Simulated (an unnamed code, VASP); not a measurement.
Two plane-wave programs on Au

The input INCAR:

```
SYSTEM = Au
PREC     = Accurate       ! precision mode
ENCUT    = 600            ! plane-wave cutoff, eV
EDIFF    = 1E-7           ! SCF threshold, eV
ISMEAR   = 0              ! smearing method
SIGMA    = 0.1            ! smearing width, eV
LREAL    = .FALSE.        ! projectors in reciprocal space
LASPH    = .TRUE.         ! aspherical terms in the spheres
NELM     = 100            ! most SCF steps
ALGO     = Fast           ! electronic algorithm
ISIF     = 3              ! what is computed and relaxed
LWAVE    = .FALSE.        ! write WAVECAR
LCHARG   = .FALSE.        ! write CHGCAR
GGA      = PE             ! functional
IBRION   = 2              ! ionic algorithm
NSW      = 80             ! ionic steps
EDIFFG   = -0.015         ! ionic threshold
```

File KPOINTS:

```
regular mesh
0
G
  14 14 14
  0 0 0
```

File POSCAR:

```
Au
1.0
    0.0000000000      0.0000000000      3.3013090383
    0.0000000000      3.3013090383      0.0000000000
   -4.9519635574     -1.6506545191     -1.6506545191
Au
3
Direct
    0.3333333333      0.3333333333      0.6666666667
    0.0000000000      0.0000000000      0.0000000000
    0.6666666667      0.6666666667      0.3333333333
```

Input for the unnamed code:

```yaml
crystal:
  lattice:
    - [0.0, 0.0, 3.3013090383]
    - [0.0, 3.3013090383, 0.0]
    - [-4.9519635574, -1.6506545191, -1.6506545191]
  atoms:
    - { symbol: Au, position: [0.3333333333, 0.3333333333, 0.6666666667] }
    - { symbol: Au, position: [0.0, 0.0, 0.0] }
    - { symbol: Au, position: [0.6666666667, 0.6666666667, 0.3333333333] }
basis:
  ecutwfc: 420
kpoints:
  mp_grid: { grid: [14, 14, 14] }
hamiltonian:
  xc: pbe
scf:
  occupations: { method: gaussian, width: 0.1 }
output:
  forces: true
  stress: true
  eigenvalues: true
relax:
  adjacent_minimum: "off"
  f_tol: 0.015
  max_steps: 60
  cell: { stress_tol: 0.15 }
```

Alike in both runs: task relaxation of cell and atoms; functional PBE; k mesh 14 × 14 × 14; occupations gaussian, width 0.1 eV; no spin polarisation.

```csv
,VASP,unnamed code
version,VASP 6.6.1,unnamed code
potentials or method,"VASP PAW PBE potentials, release 64 (Au)","scalar-relativistic, plane waves, PAW"
plane-wave cutoff (eV),600,420
valence electrons in the cell,33,57
```

```tsv
	VASP	unnamed code	unnamed code less VASP
gap on the k mesh at the Fermi level, each at its own relaxed structure (eV)	none	none	-
relaxed volume (Å³/atom)	17.95	17.97	+0.023
relaxed length of the cell vector where the two differ most in proportion (Å)	6.462	6.450	-0.0115
```

A gap of «none» marks a metal or a gap that the smearing closes. VASP's potentials hold 33 valence electrons a cell and the unnamed code's 57, so a difference there can come from the potentials and not from the codes.

Spin-orbit coupling is off throughout.

Run times:

- unnamed code: 5.7 min of wall time on 1 thread of an AMD EPYC 7R43 (Zen 3), started by `dft run input.yaml --threads 1 --pin off --max-ram 2560MiB --backend cpu --events-out ev --progress --plain --runs-dir out`.

Each run was timed once on a host shared with other jobs, which can slow it. The unnamed code's time covers its whole relaxation, of 16 steps. The unnamed code was a development build.
